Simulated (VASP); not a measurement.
# LiMg3 in VASP: a series of runs

The runs below take LiMg3 through single point, with LDA.

All numbers are computed with VASP 6.6.1; they aren't measurements. Logs are shortened: lines on timing, memory, paths and dates and some standing lists are left out, and cuts for length are marked.

**1. The cell of the first run**

The structure is hexagonal, space group P-6m2 (No. 187). The conventional cell has a = 3.146 Å, b = 3.146 Å, c = 10.122 Å, α = 90.00°, β = 90.00°, γ = 120.00°. Li (site symmetry -6m2) has 6 Mg at 3.05 Å and 6 Li at 3.15 Å within 4.0 Å. Mg (site symmetry -6m2) has 12 Mg at 3.15 to 3.18 Å within 4.1 Å. Mg (site symmetry 3m) has 3 Li at 3.05 Å and 9 Mg at 3.15 to 3.18 Å within 4.0 Å.

**2. Single point, LDA**

Contents of INCAR:

```
ALGO     = Normal         # electronic algorithm
EDIFF    = 1E-6           # SCF threshold, eV
ENCUT    = 520            # plane-wave cutoff, eV
ISIF     = 2              # what is computed and relaxed
ISMEAR   = -1             # smearing method
LASPH    = T              # aspherical terms in the spheres
LCHARG   = F              # write CHGCAR
LREAL    = F              # projectors in reciprocal space
LWAVE    = F              # write WAVECAR
NBANDS   = 12             # bands
NELM     = 60             # most SCF steps
PREC     = Accurate       # precision mode
SIGMA    = 0.1            # smearing width, eV
```

Contents of KPOINTS:

```
k-points
0
Gamma
  9 9 3
```

Contents of POSCAR:

```
LiMg3
1.0
    3.1461740000      0.0000000000      0.0000000000
   -1.5730870000      2.7246660000      0.0000000000
    0.0000000000      0.0000000000     10.1216000000
Li Mg
1 3
Direct
    0.6666666667      0.3333333333      0.5000000000
    0.6666666667      0.3333333333      0.0000000000
    0.0000000000      0.0000000000      0.7425650000
    0.0000000000      0.0000000000      0.2574350000
```

Potentials or basis: VASP PAW LDA potentials, release 64 (Li_sv, Mg).

Run with:

```
> cat potpaw_LDA.64/Li_sv/POTCAR potpaw_LDA.64/Mg/POTCAR > POTCAR
> mpirun -np 1 vasp_std > vasp.out
```

OUTCAR:

```text
EDIFF = 1E-6
   ENCUT = 520
   ISIF = 2
   ISMEAR = -1
   LASPH = T
   LREAL = F
   NELM = 60
   PREC = Accurate

 ion  position               nearest neighbor table
   1  0.667  0.333  0.500-   3 3.05   4 3.05   3 3.05   4 3.05   3 3.05   4 3.05
   2  0.667  0.333  0.000-   3 3.18   4 3.18   3 3.18   4 3.18   3 3.18   4 3.18
   3  0.000  0.000  0.743-   1 3.05   1 3.05   1 3.05   2 3.18   2 3.18   2 3.18
   4  0.000  0.000  0.257-   1 3.05   1 3.05   1 3.05   2 3.18   2 3.18   2 3.18

  LATTYP: Found a hexagonal cell.
 ALAT       =     3.1461740000
 C/A-ratio  =     3.2171138659

  Lattice vectors:

 A1 = (   3.1461740000,   0.0000000000,   0.0000000000)
 A2 = (  -1.5730870000,   2.7246660000,   0.0000000000)
 A3 = (   0.0000000000,   0.0000000000,  10.1216000000)

Analysis of symmetry for initial positions (statically):
=====================================================================
 Subroutine PRICEL returns:
 Original cell was already a primitive cell.

 Routine SETGRP: Setting up the symmetry group for a
 hexagonal supercell.

 Subroutine GETGRP returns: Found 12 space group operations
 (whereof 12 operations were pure point group operations)
 out of a pool of 24 trial point group operations.

The static configuration has the point symmetry D_3h.

Analysis of symmetry for dynamics (positions and initial velocities):
=====================================================================
 Subroutine PRICEL returns:
 Original cell was already a primitive cell.

 Routine SETGRP: Setting up the symmetry group for a
 hexagonal supercell.

 Subroutine GETGRP returns: Found 12 space group operations
 (whereof 12 operations were pure point group operations)
 out of a pool of 24 trial point group operations.

The dynamic configuration has the point symmetry D_3h.

 Subroutine INISYM returns: Found 12 space group operations
 (whereof 12 operations are pure point group operations),
 and found     1 'primitive' translations

----------------------------------------------------------------------------------------

                                     Primitive cell

  volume of cell :      86.7651

  direct lattice vectors                    reciprocal lattice vectors
     3.146174000  0.000000000  0.000000000     0.317846375  0.183508731  0.000000000
    -1.573087000  2.724666000  0.000000000     0.000000000  0.367017462  0.000000000
     0.000000000  0.000000000 10.121600000     0.000000000  0.000000000  0.098798609

  length of vectors
     3.146174000  3.146173473 10.121600000     0.367017400  0.367017462  0.098798609

  position of ions in fractional coordinates (direct lattice)
     0.666666667  0.333333333  0.500000000
     0.666666667  0.333333333  0.000000000
     0.000000000  0.000000000  0.742565000
     0.000000000  0.000000000  0.257435000

  ion indices of the primitive-cell ions
   primitive index   ion index
                 1           1
                 2           2
                 3           3
                 4           4

----------------------------------------------------------------------------------------

 KPOINTS: k-points

Automatic generation of k-mesh.
 Grid dimensions read from file:
 generate k-points for:    9    9    3

 Generating k-lattice:

  Cartesian coordinates                     Fractional coordinates (reciprocal lattice)
     0.035316264  0.020389859  0.000000000     0.111111111  0.000000000  0.000000000
     0.000000000  0.040779718  0.000000000     0.000000000  0.111111111  0.000000000
     0.000000000  0.000000000  0.032932870     0.000000000  0.000000000  0.333333333

  Length of vectors
     0.040779711  0.040779718  0.032932870

  Shift w.r.t. Gamma in fractional coordinates (k-lattice)
     0.000000000  0.000000000  0.000000000

 Subroutine IBZKPT returns following result:
 ===========================================

 Found     24 irreducible k-points:

 Following reciprocal coordinates:
            Coordinates               Weight
  0.000000  0.000000  0.000000      1.000000
  0.111111  0.000000  0.000000      6.000000
  0.222222 -0.000000  0.000000      6.000000
  0.333333  0.000000  0.000000      6.000000
  0.444444 -0.000000  0.000000      6.000000
  0.111111  0.111111  0.000000      6.000000
[... 16 lines left out ...]
  0.333333  0.222222  0.333333     24.000000
  0.333333  0.333333  0.333333      4.000000
   k-points           NKPTS =     24   k-points in BZ     NKDIM =     24   number of bands    NBANDS=     12
   number of dos      NEDOS =    301   number of ions     NIONS =      4
   total plane-waves  NPLWV =  46080
   dimension x,y,z NGX =    24 NGY =   24 NGZ =   80
   dimension x,y,z NGXF=    48 NGYF=   48 NGZF=  160
   ions per type =               1   3
   NGX,Y,Z   is equivalent  to a cutoff of  12.68, 12.68, 13.14 a.u.
   NGXF,Y,Z  is equivalent  to a cutoff of  25.36, 25.36, 26.28 a.u.
 SYSTEM =  unknown system
   PREC   = accura    normal or accurate (medium, high low for compatibility)
   ISTART =      0    job   : 0-new  1-cont  2-samecut
   ICHARG =      2    charge: 1-file 2-atom 10-const
   ISPIN  =      1    spin polarized calculation?
   LNONCOLLINEAR =      F non collinear calculations
   LSORBIT =      F    spin-orbit coupling
   LASPH  =      T    aspherical Exc in radial PAW
   ENCUT  =  520.0 eV  38.22 Ry    6.18 a.u.   5.85  5.85 18.82*2*pi/ulx,y,z
   NELM   =     60;   NELMIN=  2; NELMDL= -5     # of ELM steps
   EDIFF  = 0.1E-05   stopping-criterion for ELM
   LREAL  =      F    real-space projection
   EDIFFG = 0.1E-04   stopping-criterion for IOM
   NSW    =      0    number of steps for IOM
   IBRION =     -1    ionic relax: 0-MD 1-quasi-New 2-CG
   NFREE  =      0    steps in history (QN), initial steepest desc. (CG)
   ISIF   =      2    stress and relaxation
   ISYM   =      2    0-nonsym 1-usesym 2-fastsym
   POTIM  = 0.5000    time-step for ionic-motion
   TEBEG  =    0.0;   TEEND  =   0.0 temperature during run
   PSTRESS=    0.0 pullay stress
   NELECT =       9.0000    total number of electrons
   NUPDOWN=      -1.0000    fix difference up-down
   EMIN   =  10.00;   EMAX   =-10.00  energy-range for DOS
   EFERMI =   0.00;   METHOD = LEGACY
   ISMEAR =    -1;   SIGMA  =   0.10  broadening in eV -4-tet -1-fermi 0-gaus
   EFERMI_NEDOS =   21; number of points for ismear=-14 and -15
   IALGO  =     38    algorithm
   IMIX   =      4    mixing-type and parameters
     AMIX     =   0.40;   BMIX     =  1.00
     AMIX_MAG =   1.60;   BMIX_MAG =  1.00
  volume/ion in A,a.u.               =      21.69       146.38
  Fermi-wavevector in a.u.,A,eV,Ry     =   0.769202  1.453582  8.050190  0.591672
  Thomas-Fermi vector in A             =   1.870140
   LORBIT       =      0    0 simple, 1 ext, 2 COOP (PROOUT), +10 PAW based schemes
   GGA     = CA    functional components
   LHFCALC =     F    Hartree Fock is set to
   AEXX    =    0.0000 exact exchange contribution
   IVDW    =     0    specifies the selected vdW correction
   LEPSILON=     F    determine dielectric tensor
   LRPA    =     F    only Hartree local field effects (RPA)
 non-spin polarized calculation
  energy-cutoff  :      520.00
  volume of cell :       86.77
 maximum number of plane-waves:      2359
 NGX is ok and might be reduce to    24
   NGX = 11   NGY = 11   NGZ = 37

 number of electron       9.0000002 magnetization

 Free energy of the ion-electron system (eV)
  ---------------------------------------------------
  ext. energy  EPLUGINS =         0.00000000
  ---------------------------------------------------
  free energy    TOTEN  =        -7.60691174 eV

  energy without entropy =       -7.55583801  energy(sigma->0) =       -7.58137488

 E-fermi :   2.1358     XC(G=0):  -8.4218

 val. band max:        2.1167867727   @ k =   0.3333   0.2222   0.3333
 cond. band min:       2.1695820423   @ k =   0.4444   0.1111   0.0000
 fundamental gap:      0.0527952696
 Fermi energy:         2.1357715425

 k-point     1 :       0.0000    0.0000    0.0000
  band No.  band energies     occupation
      1     -43.4165      2.00000
      2      -4.5262      2.00000
      3      -3.3097      2.00000
      4      -2.0794      2.00000
      5       0.9082      1.99999
      6       2.1998      0.69018
      7       7.7409      0.00000
      8       8.5695      0.00000
      9      13.2324      0.00000
     10      13.2324      0.00000
     11      13.7315      0.00000
     12      13.7315      0.00000

 k-point     2 :       0.1111    0.0000    0.0000
  band No.  band energies     occupation
      1     -43.4153      2.00000
      2      -4.2783      2.00000
      3      -3.0619      2.00000
      4      -1.8544      2.00000
      5       1.1392      1.99991
      6       2.3941      0.14039
      7       7.9411      0.00000
      8       8.6771      0.00000
      9      10.5072      0.00000
     10      11.6520      0.00000
     11      11.9441      0.00000
     12      12.0453      0.00000

 k-point     3 :       0.2222   -0.0000    0.0000
  band No.  band energies     occupation
      1     -43.4124      2.00000
      2      -3.5388      2.00000
      3      -2.3232      2.00000
      4      -1.1851      2.00000
      5       1.8321      1.90844
      6       2.9475      0.00060
      7       7.2167      0.00000
      8       7.9821      0.00000
      9       8.4238      0.00000
     10       8.9704      0.00000
     11       9.8442      0.00000
     12      10.7049      0.00000
[... 286 lines left out ...]
 k-point    23 :       0.3333    0.2222    0.3333
  band No.  band energies     occupation
      1     -43.4060      2.00000
      2       0.1237      2.00000
      3       0.9386      1.99999
      4       2.1168      1.09464
      5       2.5215      0.04138
      6       3.2537      0.00003
      7       3.8793      0.00000
      8       4.4292      0.00000
      9       4.8617      0.00000
     10       5.5810      0.00000
     11       6.2018      0.00000
     12       7.1147      0.00000

 k-point    24 :       0.3333    0.3333    0.3333
  band No.  band energies     occupation
      1     -43.4055      2.00000
      2       1.9318      1.76989
      3       1.9410      1.75038
      4       2.0169      1.53298
      5       2.5846      0.02223
      6       2.5952      0.02002
      7       2.8910      0.00105
      8       4.3992      0.00000
      9       4.7777      0.00000
     10       5.1522      0.00000
     11       5.7923      0.00000
     12       6.1726      0.00000

------------------------ aborting loop because EDIFF is reached ----------------------------------------

  FORCE on cell =-STRESS in cart. coord.  units (eV):
  Direction    XX          YY          ZZ          XY          YZ          ZX
  --------------------------------------------------------------------------------------
  -------------------------------------------------------------------------------------
  Total       -0.7438305     -0.7438302     -1.2033731      0.0000000     -0.0000000      0.0000000
  in kB      -13.7353396    -13.7353335    -22.2211068      0.0000000     -0.0000000      0.0000000
  external PRESSURE =     -16.5639266 kB  Pullay stress =       0.0000000 kB

 VOLUME and BASIS-vectors are now :
 -----------------------------------------------------------------------------
  energy-cutoff  :      520.00
  volume of cell :       86.77
      direct lattice vectors                 reciprocal lattice vectors
     3.146174000  0.000000000  0.000000000     0.317846375  0.183508731  0.000000000
    -1.573087000  2.724666000  0.000000000     0.000000000  0.367017462  0.000000000
     0.000000000  0.000000000 10.121600000     0.000000000  0.000000000  0.098798609

 POSITION                                       TOTAL-FORCE (eV/Angst)
 -----------------------------------------------------------------------------------
      1.57309      0.90822      5.06080         0.000000      0.000000      0.000000
      1.57309      0.90822      0.00000        -0.000000      0.000000      0.000000
      0.00000      0.00000      7.51595        -0.000000     -0.000000      0.031381
      0.00000      0.00000      2.60565        -0.000000     -0.000000     -0.031381
 -----------------------------------------------------------------------------------
    total drift:                               -0.000000     -0.000000      0.000000

  FREE ENERGIE OF THE ION-ELECTRON SYSTEM (eV)
  ---------------------------------------------------
  free  energy   TOTEN  =        -7.6069117382 eV

  energy  without entropy=       -7.5558380136  energy(sigma->0) =       -7.58137488
```

Wall time 29 s (1 thread of Intel Xeon 8259CL, shared host); peak memory 0.18 GiB.

Results:

```yaml
Free_energy: -7.6069 eV
Largest_force: 0.031 eV/Å
Band_gap_on_the_k_mesh: zero (an odd number of electrons rules out a gap without spin polarisation)
```

Forces on the atoms (eV/Å):
```
Li   0.000  0.000  0.000
Mg   0.000  0.000  0.000
Mg   0.000  0.000  0.031
Mg   0.000  0.000 -0.031
```

Levels at points of the mesh, in eV from the Fermi level:
| k point | band 3 | band 4 | band 5 | band 6 | band 7 | band 8 |
| --- | --- | --- | --- | --- | --- | --- |
| (0.00, 0.00, 0.00) | -5.45 | -4.22 | -1.23 | 0.06 | 5.61 | 6.43 |

Caveat: the cutoff is under 1.25 times the usual one of these potentials, so pressure, stress and relaxed cells hold a basis-set (Pulay) error.

(Continued in part 2 of 2.)
